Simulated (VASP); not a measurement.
A run of VASP 6.6.1 is set up as follows.

File INCAR:

```
SYSTEM = Sn6Ge
PREC = Accurate
ENCUT = 520
EDIFF = 1E-6
ISMEAR = 0
SIGMA = 0.1
LREAL = .False.
LASPH = .True.
NELM = 100
ALGO = Fast
ISIF = 2
LWAVE = .False.
LCHARG = .False.
GGA = PE
NBANDS = 58
```

File KPOINTS:

```
regular mesh
0
Gamma
  6 6 6
  0 0 0
```

The input POSCAR:

```
Sn6Ge
1.0
    6.1280240463      0.0000000000      0.0000000000
   -3.0640120232      5.3070244991      0.0000000000
    0.0000000000      0.0000000000      6.1171284223
Sn Ge
6 1
Direct
    0.6347813408      0.6347813408      0.2865191679
    0.0000000000      0.6347813408      0.7134808321
    0.6347813408      0.0000000000      0.7134808321
    0.3652186592      0.3652186592      0.7134808321
    0.0000000000      0.3652186592      0.2865191679
    0.3652186592      0.0000000000      0.2865191679
    0.0000000000      0.0000000000      0.0000000000
```

Potentials or basis: VASP PAW PBE potentials, release 64 (Sn_d, Ge_d).

Launch:

```sh
$ cat potpaw_PBE.64/Sn_d/POTCAR potpaw_PBE.64/Ge_d/POTCAR > POTCAR
$ mpirun -np 1 vasp_std > vasp.out
```

Task: Predict the largest force.

Result: 0.005 eV/Å.

Task: Estimate the pressure.

Result: -0.1 GPa.

Task: Predict the band gap on the k mesh.

Result: Zero (bands 49 and 50 overlap by 2.08 eV).

Forces in eV/Å, atoms in the order of the input:
```
Sn   0.002  0.004  0.001
Sn  -0.002  0.004 -0.001
Sn   0.005  0.000 -0.001
Sn  -0.002 -0.004 -0.001
Sn   0.002 -0.004  0.001
Sn  -0.005  0.000  0.001
Ge   0.000  0.000  0.000
```

Caveat: spin-orbit coupling is left out, which moves the levels of the heavy elements.

Cost: the PBE single point behind this (7 atoms in its input) took 13 min of wall time on one MPI rank of Intel Xeon 6975P-C (Granite Rapids). The host was shared with other jobs.
